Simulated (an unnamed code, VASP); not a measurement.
## One calculation of C, two programs

File INCAR:

```
SYSTEM = C
ALGO = Normal
EDIFF = 1E-6
ENCUT = 520
GGA = PS
ISIF = 2
ISMEAR = -1
LASPH = .True.
LCHARG = .False.
LREAL = .False.
LWAVE = .False.
NBANDS = 11
NELM = 100
PREC = Accurate
SIGMA = 0.03
```

The input KPOINTS:

```
k-points
0
Gamma
  17 17 17
  0 0 0
```

File POSCAR:

```
C
1.0
    1.2525868734      0.7231813685      3.3470108394
   -1.2525868734      0.7231813685      3.3470108394
    0.0000000000     -1.4463627371      3.3470108394
C
2
Direct
    0.1640000000      0.1640000000      0.1640000000
    0.8360000000      0.8360000000      0.8360000000
```

Input for the unnamed code:

```yaml
crystal:
  lattice:
    - [1.2525868734, 0.7231813685, 3.3470108394]
    - [-1.2525868734, 0.7231813685, 3.3470108394]
    - [0.0, -1.4463627371, 3.3470108394]
  atoms:
    - { symbol: C, position: [0.164, 0.164, 0.164] }
    - { symbol: C, position: [0.836, 0.836, 0.836] }
kpoints:
  mp_grid: { grid: [17, 17, 17] }
  band_path:
    path:
      - [0.0, 0.0, 0.0]
      - [0.5, 0.5, 0.5]
      - [0.8022097953, 0.1977902047, 0.5]
      - [0.5, -0.1977902047, 0.1977902047]
      - [0.5, 0.0, 0.0]
      - [0.0, 0.0, 0.0]
      - [0.3488951024, -0.3488951024, 0.0]
      - [0.6511048976, 0.0, 0.3488951024]
      - [0.5, 0.0, 0.5]
    npoints: 5
scf:
  occupations: { method: fermi_dirac, width: 0.03 }
hamiltonian:
  xc: pbesol
  pseudopotentials: { kind: all_electron, lapw: { basis_error: 0.0005 } }
output:
  forces: true
  stress: true
  eigenvalues: true
```

Change from the starting cell: equal xx and yy strain of +2 %.

Alike in both runs: task single point; functional PBEsol; k mesh 17 × 17 × 17; occupations fermi-dirac, width 0.03 eV; no spin polarisation.

```csv
,VASP,unnamed code
version,VASP 6.6.1,unnamed code
potentials or method,"VASP PAW PBE potentials, release 64 (C), cutoff 520 eV","all-electron LAPW, scalar-relativistic"
```

```tsv
	VASP	unnamed code	unnamed code less VASP
pressure (GPa)	-13.6	-14.3	-0.64
traceless stress, the component that is largest in VASP (GPa)	14.52	15.24	+0.721
rms of the force components (eV/Å)	0.501	0.504	+0.0026
```

VASP's potentials were made for PBE, not for PBEsol. Atom by atom the forces differ by 0.003 eV/Å (rms over components). The unnamed code ran all-electron here, and VASP with PAW potentials.

Time and hardware:

- unnamed code: 26 s of wall time on 1 thread of an Intel Xeon 6975P-C (Granite Rapids), started by `dft run input.yaml --threads 1 --pin off --max-ram 3072MiB --backend cpu --events-out ev --progress --plain --runs-dir out`.

Each run was timed once on a shared host, so it is rough. A run may also have computed things that aren't shown. The unnamed code was a development build. These times show the scale of the cost.
